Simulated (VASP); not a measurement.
# Cr3Pd (Pm-3m) in VASP: further runs, part 2 of 2

VASP 6.6.1.

### Step 4. Single point, PBEsol

This run uses another cell than the first one, of 14.54 Å³/atom.

Input file INCAR:

```
SYSTEM = Cr3Pd
PREC = Accurate
ENCUT = 520
EDIFF = 1E-6
ISMEAR = 0
SIGMA = 0.1
LREAL = .FALSE.
LASPH = .TRUE.
NELM = 80
ALGO = Fast
ISIF = 2
LWAVE = .FALSE.
LCHARG = .FALSE.
GGA = PS
NBANDS = 31
```

Input file KPOINTS:

```
Automatic mesh
0
G
  12 12 12
  0 0 0
```

Input file POSCAR:

```
Cr3Pd
1.0
    3.8745398861      0.0000000000      0.0000000000
    0.0000000000      3.8745398861      0.0000000000
    0.0000000000      0.0000000000      3.8745398861
Cr Pd
3 1
Direct
    0.0000000000      0.5000000000      0.5000000000
    0.5000000000      0.0000000000      0.5000000000
    0.5000000000      0.5000000000      0.0000000000
    0.0000000000      0.0000000000      0.0000000000
```

Potentials or basis: VASP PAW PBE potentials, release 64 (Cr_pv, Pd).

The run is started by

```
$ cat potpaw_PBE.64/Cr_pv/POTCAR potpaw_PBE.64/Pd/POTCAR > POTCAR
$ mpirun -np 1 vasp_std > vasp.out
```

OUTCAR:

```text
SYSTEM = Cr3Pd
   PREC = Accurate
   ENCUT = 520
   EDIFF = 1E-6
   ISMEAR = 0
   LREAL = .FALSE.
   LASPH = .TRUE.
   NELM = 80
   ISIF = 2
   GGA = PS

 ion  position               nearest neighbor table
   1  0.000  0.500  0.500-   2 2.74   3 2.74   4 2.74   3 2.74   4 2.74   2 2.74   4 2.74   4 2.74
                             2 2.74   3 2.74   3 2.74   2 2.74
   2  0.500  0.000  0.500-   1 2.74   3 2.74   4 2.74   3 2.74   4 2.74   1 2.74   3 2.74   3 2.74
                             1 2.74   4 2.74   4 2.74   1 2.74
   3  0.500  0.500  0.000-   1 2.74   2 2.74   4 2.74   1 2.74   2 2.74   2 2.74   4 2.74   2 2.74
                             1 2.74   4 2.74   1 2.74   4 2.74
   4  0.000  0.000  0.000-   1 2.74   2 2.74   3 2.74   1 2.74   2 2.74   1 2.74   3 2.74   1 2.74
[... 1022 lines left out ...]
  Total      -11.3171543    -11.3171543    -11.3171543      0.0000000     -0.0000000     -0.0000000
  in kB     -311.7363260   -311.7363260   -311.7363260      0.0000000     -0.0000000     -0.0000000
  external PRESSURE =    -311.7363260 kB  Pullay stress =       0.0000000 kB

 VOLUME and BASIS-vectors are now :
 -----------------------------------------------------------------------------
  energy-cutoff  :      520.00
  volume of cell :       58.16
      direct lattice vectors                 reciprocal lattice vectors
     3.874539886  0.000000000  0.000000000     0.258095162  0.000000000  0.000000000
     0.000000000  3.874539886  0.000000000     0.000000000  0.258095162  0.000000000
     0.000000000  0.000000000  3.874539886     0.000000000  0.000000000  0.258095162

 POSITION                                       TOTAL-FORCE (eV/Angst)
 -----------------------------------------------------------------------------------
      0.00000      1.93727      1.93727         0.000000      0.000000      0.000000
      1.93727      0.00000      1.93727         0.000000      0.000000      0.000000
      1.93727      1.93727      0.00000         0.000000      0.000000      0.000000
      0.00000      0.00000      0.00000         0.000000      0.000000      0.000000
 -----------------------------------------------------------------------------------
    total drift:                                0.000000      0.000000     -0.000000

  FREE ENERGIE OF THE ION-ELECTRON SYSTEM (eV)
  ---------------------------------------------------
  free  energy   TOTEN  =       -34.5860537976 eV

  energy  without entropy=      -34.5535575982  energy(sigma->0) =      -34.56980570
```

OSZICAR:

```text
N       E                     dE             d eps       ncg     rms          rms(c)
DAV:   1     0.517201442804E+03    0.51720E+03   -0.25512E+04  5272   0.170E+03
[... 15 lines left out ...]
RMM:  17    -0.345866256356E+02   -0.32447E-03   -0.20787E-04  8500   0.983E-02    0.645E-01
RMM:  18    -0.345865703683E+02    0.55267E-04   -0.25363E-05  6752   0.229E-02    0.686E-01
RMM:  19    -0.345865152405E+02    0.55128E-04   -0.98016E-06  5940   0.169E-02    0.757E-01
RMM:  20    -0.345860728650E+02    0.44238E-03   -0.67399E-04  9786   0.114E-01    0.217E-01
RMM:  21    -0.345860558195E+02    0.17046E-04   -0.10398E-04  8363   0.452E-02    0.268E-02
RMM:  22    -0.345860536673E+02    0.21522E-05   -0.14887E-05  6775   0.255E-02    0.889E-03
RMM:  23    -0.345860537976E+02   -0.13030E-06   -0.27014E-06  4143   0.870E-03
   1 F= -.34586054E+02 E0= -.34569806E+02  d E =-.324962E-01
```

stdout:

```text
POSCAR found type information on POSCAR CrPd
 POSCAR found :  2 types and       4 ions
 scaLAPACK will be used
 -----------------------------------------------------------------------------
|                                                                             |
|                                                                             |
|     You enforced a specific xc type in the INCAR file but a different       |
|     I HOPE YOU KNOW WHAT YOU ARE DOING!                                     |
|                                                                             |
 -----------------------------------------------------------------------------

 LDA part: xc-table for (Slater+PW92), standard interpolation
 POSCAR, INCAR and KPOINTS ok, starting setup
 FFT: planning ... GRIDC
 FFT: planning ... GRID_SOFT
 FFT: planning ... GRID
 WAVECAR not read
 entering main loop
```

Wall time 5.6 min (1 thread of Intel Xeon 8481C, shared host); peak memory 0.26 GiB.

Results:

```
Free energy            : -34.5861 eV
Pressure               : -31.2 GPa
Band gap on the k mesh : zero (bands 23 and 24 overlap by 1.80 eV)
```

Levels at points of the mesh, in eV from the Fermi level:
```tsv
k point	band 21	band 22	band 23	band 24	band 25	band 26
(0.00, 0.00, 0.00)	0.06	1.35	1.35	1.35	1.46	1.46
(0.50, 0.00, 0.00)	-0.02	-0.02	-0.01	0.45	0.48	0.60
(0.50, 0.50, 0.00)	-1.02	-1.02	0.22	0.22	0.29	0.33
(0.50, 0.50, 0.50)	-0.48	0.46	0.46	0.46	0.46	1.26
```

Caveat: the cell stands under tension; the PAW data sets were made with another functional, which shifts forces and pressure a little; the run has no spin polarisation.

### Step 5. Single point, PBEsol

This run uses another cell than the first one, of 15.75 Å³/atom.

Input file INCAR:

```
PREC = Accurate
ENCUT = 520
EDIFF = 1E-6
ISMEAR = 0
SIGMA = 0.1
LREAL = False
LASPH = True
NELM = 100
ALGO = Fast
ISIF = 2
LWAVE = False
LCHARG = True
GGA = PS
LELF = True
LVHAR = True
NBANDS = 31
```

Input file KPOINTS:

```
Automatic mesh
0
Gamma
  12 12 12
```

Input file POSCAR:

```
Cr3Pd
1.0
    3.9793075400      0.0000000000      0.0000000000
    0.0000000000      3.9793075400      0.0000000000
    0.0000000000      0.0000000000      3.9793075400
Cr Pd
3 1
Direct
    0.0000000000      0.5000000000      0.5000000000
    0.5000000000      0.0000000000      0.5000000000
    0.5000000000      0.5000000000      0.0000000000
    0.0000000000      0.0000000000      0.0000000000
```

The run is started by

```
$ cat potpaw_PBE.64/Cr_pv/POTCAR potpaw_PBE.64/Pd/POTCAR > POTCAR
$ mpirun -np 1 vasp_std > vasp.out
```

It took 5.8 min on 1 thread of Intel Xeon 8481C, shared host; peak memory 0.27 GiB.

Results (log left out):

* Free energy: -33.5456 eV
* Pressure: -37.0 GPa
* Band gap on the k mesh: zero (bands 23 and 24 overlap by 1.58 eV)

Levels at points of the mesh, in eV from the Fermi level:
```tsv
k point	band 19	band 20	band 21	band 22	band 23	band 24	band 25	band 26	band 27	band 28
(0.00, 0.00, 0.00)	-0.92	0.02	0.02	1.18	1.18	1.18	1.29	1.29	1.56	1.86
(0.50, 0.00, 0.00)	-1.16	-1.16	-0.03	-0.03	0.00	0.40	0.41	0.54	0.54	0.65
(0.50, 0.50, 0.00)	-1.14	-1.12	-0.88	-0.88	0.19	0.19	0.27	0.30	0.30	0.75
(0.50, 0.50, 0.50)	-0.42	-0.42	-0.42	0.42	0.47	0.47	0.47	1.11	1.11	1.11
```

Caveat: the cell stands under tension; the PAW data sets were made with another functional, which shifts forces and pressure a little; the run has no spin polarisation. Spin polarisation is off, so any magnetic state and its effect on volume and gap are missing.

### Step 6. Summary

| cell | further INCAR settings | gap on the mesh (eV) | pressure (GPa) |
| --- | --- | --- | --- |
| a = 3.718 Å, 4 atoms | ALGO = Fast; EDIFF = 1e-06; NBANDS = 31 | none | -13.5 |
| a = 3.786 Å, 4 atoms | ALGO = Fast; EDIFF = 1e-07; NBANDS = 31 | none | -22.9 |
| a = 3.875 Å, 4 atoms | ALGO = Fast; EDIFF = 1e-06; NBANDS = 31 | none | -31.2 |
| a = 3.979 Å, 4 atoms | ALGO = Fast; EDIFF = 1e-06; NBANDS = 31 | none | -37.0 |

Alike in all rows: task single point; level PBEsol; potentials or basis VASP PAW PBE potentials, release 64 (Cr_pv, Pd); no spin polarisation; k mesh 12 × 12 × 12; cutoff (eV) 520; smearing gaussian 0.1 eV.

Caveats: the cell stands under tension; the PAW data sets were made with another functional, which shifts forces and pressure a little; the run has no spin polarisation.

Absolute energies hang on the potentials; compare differences alone.
